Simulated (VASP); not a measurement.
# ZnO in VASP: notebook

The runs below take ZnO through single point, with r2SCAN, PBE.

Program: VASP 6.6.1. These are calculated values, not measurements. Logs are shortened: lines on timing, memory, paths and dates and some standing lists are left out, and cuts for length are marked.

## Step 1: The cell of the first run

The cell holds a slab with vacuum, 2 atoms: a = 3.111 Å, b = 3.111 Å, c = 24.600 Å, α = 90.00°, β = 90.00°, γ = 120.00°.

## Step 2: Single point, r2SCAN (strain -4.0%)

File POSCAR:

```
ZnO
1.0
    3.1109778848      0.0000000000      0.0000000000
   -1.5554889424      2.6941858789      0.0000000000
    0.0000000000      0.0000000000     24.6000000000
Zn O
1 1
Direct
    0.3333333333      0.6666666667      0.3333333333
    0.6666666667      0.3333333333      0.3333333333
```

File INCAR.step1:

```
SYSTEM = ZnO
PREC     = Accurate       ! precision mode
ENCUT    = 580            ! plane-wave cutoff, eV
ISMEAR   = 0              ! smearing method
SIGMA    = 0.01           ! smearing width, eV
LREAL    = .False.        ! projectors in reciprocal space
LASPH    = .True.         ! aspherical terms in the spheres
NELM     = 120            ! most SCF steps
LDIPOL   = .True.       
IDIPOL   = 3            
DIPOL    = 0.5 0.5 0.333
NBANDS   = 16             ! bands
GGA      = PE             ! functional
ALGO     = Normal         ! electronic algorithm
EDIFF    = 1E-5           ! SCF threshold, eV
LWAVE    = .True.         ! write WAVECAR
LCHARG   = .False.        ! write CHGCAR
GGA_COMPAT= .False.      
NELMDL   = -8
```

File INCAR.step2:

```
SYSTEM = ZnO
PREC     = Accurate       ! precision mode
ENCUT    = 580            ! plane-wave cutoff, eV
EDIFF    = 1E-6           ! SCF threshold, eV
ISMEAR   = 0              ! smearing method
SIGMA    = 0.01           ! smearing width, eV
LREAL    = .False.        ! projectors in reciprocal space
LASPH    = .True.         ! aspherical terms in the spheres
NELM     = 120            ! most SCF steps
ALGO     = Normal         ! electronic algorithm
ISIF     = 2              ! what is computed and relaxed
LWAVE    = .False.        ! write WAVECAR
LCHARG   = .False.        ! write CHGCAR
LDIPOL   = .True.       
IDIPOL   = 3            
DIPOL    = 0.5 0.5 0.333
METAGGA  = R2SCAN         ! meta-GGA
LMIXTAU  = .True.       
NBANDS   = 16             ! bands
ISTART   = 1            
GGA_COMPAT= .False.
```

File KPOINTS:

```
regular mesh
0
Gamma
  12 12 1
  0 0 0
```

Potentials or basis: VASP PAW PBE potentials, release 64 (Zn, O).

On the command line:

```
> cat potpaw_PBE.64/Zn/POTCAR potpaw_PBE.64/O/POTCAR > POTCAR
> cp INCAR.step1 INCAR
> mpirun -np 1 vasp_std > vasp.out
> cp INCAR.step2 INCAR
> mpirun -np 1 vasp_std > vasp.out
```

OUTCAR:

```text
SYSTEM = ZnO
   PREC = Accurate
   ENCUT = 580
   EDIFF = 1E-6
   ISMEAR = 0
   LREAL = .False.
   LASPH = .True.
   NELM = 120
   ISIF = 2
   METAGGA = R2SCAN
   ISTART = 1

 ion  position               nearest neighbor table
   1  0.333  0.667  0.333-   2 1.80   2 1.80   2 1.80
   2  0.667  0.333  0.333-   1 1.80   1 1.80   1 1.80

  LATTYP: Found a hexagonal cell.
 ALAT       =     3.1109778848
 C/A-ratio  =     7.9074814772

  Lattice vectors:

 A1 = (   3.1109778848,   0.0000000000,   0.0000000000)
 A2 = (  -1.5554889424,   2.6941858789,   0.0000000000)
 A3 = (   0.0000000000,   0.0000000000,  24.6000000000)

Analysis of symmetry for initial positions (statically):
=====================================================================
 Subroutine PRICEL returns:
 Original cell was already a primitive cell.

 Routine SETGRP: Setting up the symmetry group for a
 hexagonal supercell.

 Subroutine GETGRP returns: Found 12 space group operations
 (whereof  6 operations were pure point group operations)
 out of a pool of 24 trial point group operations.

The static configuration has the point symmetry C_3v.
 The point group associated with its full space group is D_3h.

Analysis of symmetry for dynamics (positions and initial velocities):
=====================================================================
 Subroutine PRICEL returns:
 Original cell was already a primitive cell.

 Routine SETGRP: Setting up the symmetry group for a
 hexagonal supercell.

 Subroutine GETGRP returns: Found 12 space group operations
 (whereof  6 operations were pure point group operations)
 out of a pool of 24 trial point group operations.

The dynamic configuration has the point symmetry C_3v.
 The point group associated with its full space group is D_3h.

 Subroutine INISYM returns: Found 12 space group operations
 (whereof  6 operations are pure point group operations),
 and found     1 'primitive' translations

----------------------------------------------------------------------------------------

                                     Primitive cell

  volume of cell :     206.1862

  direct lattice vectors                    reciprocal lattice vectors
     3.110977885  0.000000000  0.000000000     0.321442336  0.185584819  0.000000000
    -1.555488942  2.694185879  0.000000000     0.000000000  0.371169639  0.000000000
     0.000000000  0.000000000 24.600000000     0.000000000  0.000000000  0.040650407
[... 83 lines left out ...]
   NFREE  =      0    steps in history (QN), initial steepest desc. (CG)
   ISIF   =      2    stress and relaxation
   ISYM   =      2    0-nonsym 1-usesym 2-fastsym
   POTIM  = 0.5000    time-step for ionic-motion
   TEBEG  =    0.0;   TEEND  =   0.0 temperature during run
   PSTRESS=    0.0 pullay stress
   NELECT =      18.0000    total number of electrons
   NUPDOWN=      -1.0000    fix difference up-down
   EMIN   =  10.00;   EMAX   =-10.00  energy-range for DOS
   EFERMI =   0.00;   METHOD = LEGACY
   ISMEAR =     0;   SIGMA  =   0.01  broadening in eV -4-tet -1-fermi 0-gaus
   EFERMI_NEDOS =   21; number of points for ismear=-14 and -15
   IALGO  =     38    algorithm
   IMIX   =      4    mixing-type and parameters
     AMIX     =   0.40;   BMIX     =  1.00
     AMIX_MAG =   1.60;   BMIX_MAG =  1.00
  volume/ion in A,a.u.               =     103.09       695.71
  Fermi-wavevector in a.u.,A,eV,Ry     =   0.726238  1.372391  7.176013  0.527422
  Thomas-Fermi vector in A             =   1.817161
   LORBIT       =      0    0 simple, 1 ext, 2 COOP (PROOUT), +10 PAW based schemes
   METAGGA = R2SCAN    functional components
   LHFCALC =     F    Hartree Fock is set to
   AEXX    =    0.0000 exact exchange contribution
   IVDW    =     0    specifies the selected vdW correction
   LEPSILON=     F    determine dielectric tensor
   LRPA    =     F    only Hartree local field effects (RPA)
 non-spin polarized calculation
 Gauss-broadening in eV      SIGMA  =   0.01
  energy-cutoff  :      580.00
  volume of cell :      206.19
 maximum number of plane-waves:      6606
   NGX = 13   NGY = 13   NGZ = 97

 dipolmoment           0.000000      0.000000     -0.000000 electrons x Angstroem

 number of electron      17.9999992 magnetization

 dipolmoment           0.000000      0.000000      0.000008 electrons x Angstroem

 Free energy of the ion-electron system (eV)
  ---------------------------------------------------
  ext. energy  EPLUGINS =         0.00000000
  ---------------------------------------------------
  free energy    TOTEN  =       -17.29112454 eV

  energy without entropy =      -17.29112454  energy(sigma->0) =      -17.29112454

 E-fermi :  -3.9076     XC(G=0):  -1.6852

 val. band max:       -3.9575504757   @ k =   0.0000   0.0000   0.0000
 cond. band min:      -1.9716333112   @ k =   0.0000   0.0000   0.0000
 fundamental gap:      1.9859171645
 Fermi energy:        -3.9075829784

 k-point     1 :       0.0000    0.0000    0.0000
  band No.  band energies     occupation
      1     -23.8355      2.00000
      2     -11.3463      2.00000
      3     -11.3463      2.00000
      4      -9.2587      2.00000
      5      -9.1997      2.00000
      6      -9.1997      2.00000
[... 338 lines left out ...]
      3     -10.0797      2.00000
      4      -9.6454      2.00000
      5      -9.3886      2.00000
      6      -8.8185      2.00000
[... 8 lines left out ...]
     15       7.3970      0.00000
     16       7.6504      0.00000

------------------------ aborting loop because EDIFF is reached ----------------------------------------

 vacuum level on the upper side and lower side of the slab       (xc-potential included)        -0.004         0.005

  FORCE on cell =-STRESS in cart. coord.  units (eV):
  Direction    XX          YY          ZZ          XY          YZ          ZX
  --------------------------------------------------------------------------------------
  -------------------------------------------------------------------------------------
  Total        4.7042718      4.7042718     -0.0576120      0.0000000      0.0000000      0.0000000
  in kB       36.5547146     36.5547146     -0.4476764      0.0000000      0.0000000      0.0000000
  external PRESSURE =      24.2205843 kB  Pullay stress =       0.0000000 kB

 VOLUME and BASIS-vectors are now :
 -----------------------------------------------------------------------------
  energy-cutoff  :      580.00
  volume of cell :      206.19
      direct lattice vectors                 reciprocal lattice vectors
     3.110977885  0.000000000  0.000000000     0.321442336  0.185584819  0.000000000
    -1.555488942  2.694185879  0.000000000     0.000000000  0.371169639  0.000000000
     0.000000000  0.000000000 24.600000000     0.000000000  0.000000000  0.040650407

 POSITION                                       TOTAL-FORCE (eV/Angst)
 -----------------------------------------------------------------------------------
     -0.00000      1.79612      8.20000         0.000000     -0.000000      0.000000
      1.55549      0.89806      8.20000        -0.000000      0.000000     -0.000000
 -----------------------------------------------------------------------------------
    total drift:                               -0.000002      0.000002      0.001532

  FREE ENERGIE OF THE ION-ELECTRON SYSTEM (eV)
  ---------------------------------------------------
  free  energy   TOTEN  =       -17.2911245382 eV

  energy  without entropy=      -17.2911245382  energy(sigma->0) =      -17.29112454

 vacuum level on the upper side and lower side of the slab         0.698         0.705
```

OSZICAR.step1:

```text
N       E                     dE             d eps       ncg     rms          rms(c)
DAV:   1     0.125651646833E+03    0.12565E+03   -0.73631E+03   608   0.933E+02
DAV:   2     0.848876017854E+01   -0.11716E+03   -0.10767E+03   776   0.208E+02
DAV:   3    -0.100329940326E+02   -0.18522E+02   -0.18427E+02   664   0.885E+01
DAV:   4    -0.103857201150E+02   -0.35273E+00   -0.35262E+00   688   0.147E+01
DAV:   5    -0.103882597184E+02   -0.25396E-02   -0.25395E-02   704   0.120E+00
DAV:   6    -0.103882883321E+02   -0.28614E-04   -0.28614E-04   720   0.131E-01
DAV:   7    -0.103882887419E+02   -0.40989E-06   -0.40993E-06   568   0.160E-02
DAV:   8    -0.103882887857E+02   -0.43718E-07   -0.43659E-07   424   0.603E-03    0.147E+01
DAV:   9    -0.816408422455E+01    0.22242E+01   -0.70495E+00   936   0.551E+01    0.885E+00
DAV:  10    -0.822115392537E+01   -0.57070E-01   -0.12611E+00   656   0.126E+01    0.451E+00
DAV:  11    -0.821169487753E+01    0.94590E-02   -0.30154E-01   776   0.508E+00    0.102E+00
DAV:  12    -0.818837926579E+01    0.23316E-01   -0.80534E-02   928   0.449E+00    0.147E-01
DAV:  13    -0.818900256253E+01   -0.62330E-03   -0.12358E-02   712   0.910E-01    0.131E-01
DAV:  14    -0.818827076622E+01    0.73180E-03   -0.93366E-04   760   0.270E-01    0.410E-02
DAV:  15    -0.818814746533E+01    0.12330E-03   -0.55893E-04   824   0.504E-01    0.477E-02
DAV:  16    -0.818807025891E+01    0.77206E-04   -0.48459E-04   792   0.353E-01    0.254E-02
DAV:  17    -0.818807054326E+01   -0.28435E-06   -0.54177E-05   736   0.876E-02
   1 F= -.81880705E+01 E0= -.81880705E+01  d E =-.704860E-21
```

Wall time 3.5 min (1 thread of Intel Xeon (Emerald Rapids), shared host); peak memory 0.41 GiB.

What came out:

```
Free energy            : -17.2911 eV
Band gap on the k mesh : 1.99 eV
```

Levels at points of the mesh, in eV from the valence-band top:
```tsv
k point	band 5	band 6	band 7	band 8	band 9	band 10	band 11	band 12	band 13	band 14
(0.00, 0.00, 0.00)	-5.24	-5.24	-3.86	0.00	0.00	1.99	4.27	4.70	5.15	5.22
(0.50, 0.00, 0.00)	-5.30	-5.12	-4.19	-2.42	-1.62	6.37	6.94	8.22	9.39	9.86
```

Caveat: the cell differs from its parent crystal (strain -4.0%); the PAW data sets were made with another functional, which shifts forces and pressure a little.

## Step 3: Single point, PBE (strain -4.0%)

File INCAR:

```
SYSTEM = ZnO
ALGO = Normal ; DIPOL = 0.5 0.5 0.333
EDIFF = 1E-6 ; ENCUT = 520
GGA = PE ; GGA_COMPAT = .FALSE.
IDIPOL = 3 ; ISIF = 2
ISMEAR = -1 ; LASPH = .TRUE.
LCHARG = .FALSE. ; LDIPOL = .TRUE.
LREAL = .FALSE. ; LWAVE = .FALSE.
NBANDS = 16 ; NELM = 120
NELMDL = -8 ; PREC = Accurate
SIGMA = 0.02
```

File KPOINTS:

```
k-points
0
G
  12 12 1
  0 0 0
```

POSCAR is that of step 2.

Potentials or basis: VASP PAW PBE potentials, release 64 (Zn, O).

On the command line:

```
> cat potpaw_PBE.64/Zn/POTCAR potpaw_PBE.64/O/POTCAR > POTCAR
> mpirun -np 1 vasp_std > vasp.out
```

Run time: 80 s. Hardware: 1 thread of Intel Xeon (Emerald Rapids), shared host; peak memory 0.34 GiB.

Results (log left out):

```
Free energy            : -8.1867 eV
Band gap on the k mesh : 1.60 eV
```

Levels at points of the mesh, in eV from the valence-band top:
```tsv
k point	band 5	band 6	band 7	band 8	band 9	band 10	band 11	band 12	band 13	band 14
(0.00, 0.00, 0.00)	-5.15	-5.15	-3.69	0.00	0.00	1.60	3.84	4.47	4.88	4.95
(0.50, 0.00, 0.00)	-5.21	-5.04	-4.14	-2.36	-1.50	5.92	6.42	7.76	8.88	9.57
```

Caveat: the cell differs from its parent crystal (strain -4.0%).
